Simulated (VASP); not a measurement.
Set up this calculation in VASP 6.6.1, as the native input.

```
Task                   : relaxation of cell and atoms
Functional             : PBE
Potentials or basis    : VASP PAW PBE potentials, release 64 (Zr_sv, O)
Cutoff                 : 600 eV
k mesh                 : 8 × 8 × 8
Occupations            : gaussian, width 0.01 eV
Spin                   : no spin polarisation
Target pressure        : 22 GPa
Dipole correction      : no
Further INCAR settings : ALGO = Normal; EDIFF = 1e-07; IBRION = 2; EDIFFG = -0.001; NSW = 80; ISIF = 3
```

The structure of ZrO2 lies in POSCAR:

```
ZrO2
1.0
    0.0000000000      2.5219187124      2.5219187124
    2.5219187124      0.0000000000      2.5219187124
    2.5219187124      2.5219187124      0.0000000000
Zr O
1 2
Direct
    0.0000000000      0.0000000000      0.0000000000
    0.2500000000      0.2500000000      0.2500000000
    0.7500000000      0.7500000000      0.7500000000
```

One way to write it, as run:

INCAR

```
SYSTEM = ZrO2
  ALGO = Normal
  EDIFF = 1E-7
  EDIFFG = -0.001
  ENCUT = 600
  GGA = PE
  GGA_COMPAT = .False.
  IBRION = 2
  ISIF = 3
  ISMEAR = 0
  LASPH = .True.
  LCHARG = .False.
  LREAL = .False.
  LWAVE = .False.
  NELM = 120
  NELMIN = 4
  NSW = 80
  PREC = Accurate
  PSTRESS = 220.0
  SIGMA = 0.01
```

KPOINTS

```
k-points
0
Gamma
  8 8 8
  0 0 0
```

Potentials or basis: VASP PAW PBE potentials, release 64 (Zr_sv, O).

Command:

```sh
$ cat potpaw_PBE.64/Zr_sv/POTCAR potpaw_PBE.64/O/POTCAR > POTCAR
$ mpirun -np 1 vasp_std > vasp.out
```

Results of the run:

```yaml
Relaxed_volume: 10.32 Å³/atom
Relaxed_cell: a = 3.524 Å, b = 3.524 Å, c = 3.524 Å, α = 60.00°, β = 60.00°, γ = 60.00°
Space_group_after_relaxing_to_0.1_Å: Fm-3m (No. 225)
Energy_change_on_relaxing_the_run_minimises_the_enthalpy: +38.6 meV/atom
Ionic_steps: 7
Pressure_after_relaxing: 22.0 GPa
Band_gap_on_the_k_mesh: 3.53 eV (least direct gap 4.03 eV)
```

Caveat: the cell is relaxed towards a set pressure, so the run minimises the enthalpy, not the energy.

Wall time 96 s on 1 thread of Intel Xeon 8259CL, on a shared host, peak memory 0.17 GiB.
